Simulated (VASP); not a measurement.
# CaF2 (Fm-3m) in VASP: single point with PBE

Aim: the single point of CaF2 with PBE.

Program: VASP 6.6.1. These are calculated values, not measurements. Logs are shortened: lines on timing, memory, paths and dates and some standing lists are left out, and cuts for length are marked.

## (1) The cell of the first run

It takes space group Fm-3m (No. 225, cubic). The conventional cell has a = 5.511 Å, b = 5.511 Å, c = 5.511 Å, α = 90.00°, β = 90.00°, γ = 90.00°. F (site symmetry -43m) has 4 Ca at 2.39 Å and 6 F at 2.76 Å within 3.2 Å. Ca (site symmetry m-3m) has 8 F at 2.39 Å within 3.2 Å.

## (2) Single point, PBE

INCAR reads:

```
SYSTEM = CaF2
PREC     = Accurate       ! precision mode
ENCUT    = 600            ! plane-wave cutoff, eV
EDIFF    = 1E-6           ! SCF threshold, eV
ISMEAR   = 0              ! smearing method
SIGMA    = 0.02           ! smearing width, eV
LREAL    = .FALSE.        ! projectors in reciprocal space
LASPH    = .TRUE.         ! aspherical terms in the spheres
NELM     = 120            ! most SCF steps
ALGO     = Normal         ! electronic algorithm
ISIF     = 2              ! what is computed and relaxed
LWAVE    = .FALSE.        ! write WAVECAR
LCHARG   = .TRUE.         ! write CHGCAR
GGA      = PE             ! functional
LELF     = .TRUE.         ! ELF
LVHAR    = .TRUE.       
NBANDS   = 46             ! bands
GGA_COMPAT= .FALSE.
```

KPOINTS reads:

```
Automatic mesh
0
G
  9 9 4
  0 0 0
```

POSCAR reads:

```
CaF2
1.0
    3.8968854994      0.0000000000      0.0000000000
   -1.9484427497      3.3748018381      0.0000000000
    0.0000000000      0.0000000000      9.5453810277
F Ca
6 3
Direct
    0.0000000000      0.0000000000      0.0000010333
    0.3333333333      0.6666666667      0.1666656333
    0.6666666667      0.3333333333      0.3333343667
    0.0000000000      0.0000000000      0.4999989667
    0.3333333333      0.6666666667      0.6666677000
    0.6666666667      0.3333333333      0.8333323000
    0.6666666667      0.3333333333      0.0833333333
    0.3333333333      0.6666666667      0.4166666667
    0.0000000000      0.0000000000      0.7500000000
```

Potentials or basis: VASP PAW PBE potentials, release 64 (F, Ca_sv).

The run is started by

```
$ cat potpaw_PBE.64/F/POTCAR potpaw_PBE.64/Ca_sv/POTCAR > POTCAR
$ mpirun -np 1 vasp_std > vasp.out
```

OUTCAR:

```text
SYSTEM = CaF2
   PREC = Accurate
   ENCUT = 600
   EDIFF = 1E-6
   ISMEAR = 0
   LREAL = .FALSE.
   LASPH = .TRUE.
   NELM = 120
   ISIF = 2
   GGA = PE

 ion  position               nearest neighbor table
   1  0.000  0.000  0.000-   7 2.39   7 2.39   7 2.39   9 2.39
   2  0.333  0.667  0.167-   7 2.39   7 2.39   7 2.39   8 2.39
   3  0.667  0.333  0.333-   8 2.39   8 2.39   8 2.39   7 2.39
   4  0.000  0.000  0.500-   8 2.39   8 2.39   8 2.39   9 2.39
   5  0.333  0.667  0.667-   9 2.39   9 2.39   9 2.39   8 2.39
   6  0.667  0.333  0.833-   9 2.39   9 2.39   9 2.39   7 2.39
   7  0.667  0.333  0.083-   2 2.39   1 2.39   2 2.39   1 2.39   1 2.39   2 2.39   6 2.39   3 2.39

   8  0.333  0.667  0.417-   3 2.39   4 2.39   3 2.39   4 2.39   4 2.39   3 2.39   5 2.39   2 2.39

   9  0.000  0.000  0.750-   5 2.39   6 2.39   5 2.39   6 2.39   6 2.39   5 2.39   1 2.39   4 2.39

  LATTYP: Found a hexagonal cell.
 ALAT       =     3.8968854994
 C/A-ratio  =     2.4494897346

  Lattice vectors:

 A1 = (   3.8968854994,   0.0000000000,   0.0000000000)
 A2 = (  -1.9484427497,   3.3748018381,   0.0000000000)
 A3 = (   0.0000000000,   0.0000000000,   9.5453810277)

Analysis of symmetry for initial positions (statically):
=====================================================================
 Subroutine PRICEL returns following result:

  LATTYP: Found a face centered cubic cell.
 ALAT       =     5.5110283114

  Lattice vectors:

 A1 = (   1.9484427495,  -1.1249339459,  -3.1817936756)
 A2 = (   3.8968854988,   0.0000000003,   0.0000000010)
 A3 = (   1.9484427497,  -3.3748018381,   0.0000000000)

   3 primitive cells build up your supercell.

 Routine SETGRP: Setting up the symmetry group for a
 hexagonal supercell.

 Subroutine GETGRP returns: Found 12 space group operations
 (whereof  6 operations were pure point group operations)
 out of a pool of 24 trial point group operations.

The static configuration has the point symmetry C_3v.
 The point group associated with its full space group is D_3d.

Analysis of symmetry for dynamics (positions and initial velocities):
=====================================================================
 Subroutine PRICEL returns following result:

  LATTYP: Found a face centered cubic cell.
 ALAT       =     5.5110283114

  Lattice vectors:

 A1 = (   1.9484427495,  -1.1249339459,  -3.1817936756)
 A2 = (   3.8968854988,   0.0000000003,   0.0000000010)
[... 115 lines left out ...]
   LREAL  =      F    real-space projection
   EDIFFG = 0.1E-04   stopping-criterion for IOM
   NSW    =      0    number of steps for IOM
   IBRION =     -1    ionic relax: 0-MD 1-quasi-New 2-CG
   NFREE  =      0    steps in history (QN), initial steepest desc. (CG)
   ISIF   =      2    stress and relaxation
   ISYM   =      2    0-nonsym 1-usesym 2-fastsym
   POTIM  = 0.5000    time-step for ionic-motion
   TEBEG  =    0.0;   TEEND  =   0.0 temperature during run
   PSTRESS=    0.0 pullay stress
   NELECT =      72.0000    total number of electrons
   NUPDOWN=      -1.0000    fix difference up-down
   EMIN   =  10.00;   EMAX   =-10.00  energy-range for DOS
   EFERMI =   0.00;   METHOD = LEGACY
   ISMEAR =     0;   SIGMA  =   0.02  broadening in eV -4-tet -1-fermi 0-gaus
   EFERMI_NEDOS =   21; number of points for ismear=-14 and -15
   IALGO  =     38    algorithm
   IMIX   =      4    mixing-type and parameters
     AMIX     =   0.40;   BMIX     =  1.00
     AMIX_MAG =   1.60;   BMIX_MAG =  1.00
  volume/ion in A,a.u.               =      13.95        94.13
  Fermi-wavevector in a.u.,A,eV,Ry     =   1.360189  2.570385 25.172332  1.850114
  Thomas-Fermi vector in A             =   2.486873
   LORBIT       =      0    0 simple, 1 ext, 2 COOP (PROOUT), +10 PAW based schemes
   GGA     = PE    functional components
   LHFCALC =     F    Hartree Fock is set to
   AEXX    =    0.0000 exact exchange contribution
   IVDW    =     0    specifies the selected vdW correction
   LEPSILON=     F    determine dielectric tensor
   LRPA    =     F    only Hartree local field effects (RPA)
 non-spin polarized calculation
 Gauss-broadening in eV      SIGMA  =   0.02
  energy-cutoff  :      600.00
  volume of cell :      125.53
 maximum number of plane-waves:      4212
 NGX is ok and might be reduce to    32
   NGX = 15   NGY = 15   NGZ = 39

 number of electron      72.0000007 magnetization

 Free energy of the ion-electron system (eV)
  ---------------------------------------------------
  ext. energy  EPLUGINS =         0.00000000
  ---------------------------------------------------
  free energy    TOTEN  =       -52.03434900 eV

  energy without entropy =      -52.03434900  energy(sigma->0) =      -52.03434900

 E-fermi :  -0.9771     XC(G=0):  -9.4988

 val. band max:       -1.1289062053   @ k =   0.4444   0.1111   0.0000
 cond. band min:       6.0107160799   @ k =   0.0000   0.0000   0.0000
 fundamental gap:      7.1396222852
 Fermi energy:        -0.9771020792

 k-point     1 :       0.0000    0.0000    0.0000
  band No.  band energies     occupation
      1     -37.2661      2.00000
      2     -37.2446      2.00000
      3     -37.2446      2.00000
      4     -21.1023      2.00000
      5     -21.1023      2.00000
      6     -20.9814      2.00000
[... 1165 lines left out ...]
     45       8.5975      0.00000
     46       8.9550      0.00000

 [... further k-points ...]
[... 5 lines left out ...]
  --------------------------------------------------------------------------------------
  -------------------------------------------------------------------------------------
  Total        0.0730946      0.0730946      0.0725487      0.0000000      0.0000000      0.0000000
  in kB        0.9329038      0.9329038      0.9259358      0.0000000      0.0000000      0.0000000
  external PRESSURE =       0.9305811 kB  Pullay stress =       0.0000000 kB

 VOLUME and BASIS-vectors are now :
 -----------------------------------------------------------------------------
  energy-cutoff  :      600.00
  volume of cell :      125.53
      direct lattice vectors                 reciprocal lattice vectors
     3.896885499  0.000000000  0.000000000     0.256615187  0.148156847  0.000000000
    -1.948442750  3.374801838  0.000000000     0.000000000  0.296313694  0.000000000
     0.000000000  0.000000000  9.545381028     0.000000000  0.000000000  0.104762712

 POSITION                                       TOTAL-FORCE (eV/Angst)
 -----------------------------------------------------------------------------------
      0.00000      0.00000      0.00001        -0.000000     -0.000000     -0.000061
     -0.00000      2.24987      1.59089         0.000000      0.000000      0.000061
      1.94844      1.12493      3.18180        -0.000000      0.000000     -0.000061
      0.00000      0.00000      4.77268         0.000000     -0.000000      0.000061
     -0.00000      2.24987      6.36360        -0.000000      0.000000     -0.000061
      1.94844      1.12493      7.95447         0.000000     -0.000000      0.000061
      1.94844      1.12493      0.79545         0.000000      0.000000      0.000000
     -0.00000      2.24987      3.97724        -0.000000     -0.000000      0.000000
      0.00000      0.00000      7.15904         0.000000      0.000000      0.000000
 -----------------------------------------------------------------------------------
    total drift:                               -0.000000      0.000000     -0.000004

  FREE ENERGIE OF THE ION-ELECTRON SYSTEM (eV)
  ---------------------------------------------------
  free  energy   TOTEN  =       -52.0343490048 eV

  energy  without entropy=      -52.0343490048  energy(sigma->0) =      -52.03434900
```

OSZICAR:

```text
N       E                     dE             d eps       ncg     rms          rms(c)
DAV:   1     0.851254067462E+03    0.85125E+03   -0.41639E+04  3956   0.176E+03
DAV:   2     0.943709990768E+01   -0.84182E+03   -0.82151E+03  5080   0.486E+02
DAV:   3    -0.511198847830E+02   -0.60557E+02   -0.60415E+02  4414   0.138E+02
DAV:   4    -0.558783782380E+02   -0.47585E+01   -0.47531E+01  6976   0.232E+01
DAV:   5    -0.559529323734E+02   -0.74554E-01   -0.74547E-01  5406   0.333E+00    0.139E+01
DAV:   6    -0.519129445167E+02    0.40400E+01   -0.20526E+01  4824   0.200E+01    0.550E+00
DAV:   7    -0.519617578467E+02   -0.48813E-01   -0.95113E-01  5742   0.456E+00    0.301E+00
DAV:   8    -0.520131823460E+02   -0.51424E-01   -0.12053E-01  4886   0.256E+00    0.598E-01
DAV:   9    -0.520293038129E+02   -0.16121E-01   -0.34629E-02  5198   0.961E-01    0.177E-01
DAV:  10    -0.520342734945E+02   -0.49697E-02   -0.72430E-03  5762   0.352E-01    0.109E-01
DAV:  11    -0.520343112321E+02   -0.37738E-04   -0.80182E-04  5476   0.168E-01    0.342E-02
DAV:  12    -0.520343453349E+02   -0.34103E-04   -0.11444E-04  6092   0.538E-02    0.585E-03
DAV:  13    -0.520343505799E+02   -0.52450E-05   -0.22904E-05  5416   0.233E-02    0.850E-03
DAV:  14    -0.520343489379E+02    0.16420E-05   -0.65307E-06  4260   0.144E-02    0.139E-03
DAV:  15    -0.520343490048E+02   -0.66916E-07   -0.31986E-07  3260   0.329E-03
   1 F= -.52034349E+02 E0= -.52034349E+02  d E =-.211894E-28
```

stdout:

```text
POSCAR found type information on POSCAR F Ca
 POSCAR found :  2 types and       9 ions
 scaLAPACK will be used
 LDA part: xc-table for (Slater+PW92), standard interpolation
 POSCAR, INCAR and KPOINTS ok, starting setup
 FFT: planning ... GRIDC
 FFT: planning ... GRID_SOFT
 FFT: planning ... GRID
 WAVECAR not read
 entering main loop
```

Wall time 9.8 min (1 thread of Oxide Virtual Turin-like, shared host); peak memory 0.36 GiB.

What came out:

- Free energy: -52.0343 eV
- Pressure: 0.1 GPa
- Band gap on the k mesh: 7.14 eV

Levels at points of the mesh, in eV from the valence-band top:
```csv
k point,band 34,band 35,band 36,band 37,band 38,band 39
"(0.00, 0.00, 0.00)",-0.23,-0.23,-0.23,7.14,9.02,9.02
"(0.00, 0.00, 0.50)",-0.35,-0.35,-0.35,7.81,7.81,9.13
```

A k mesh can miss the band edges.
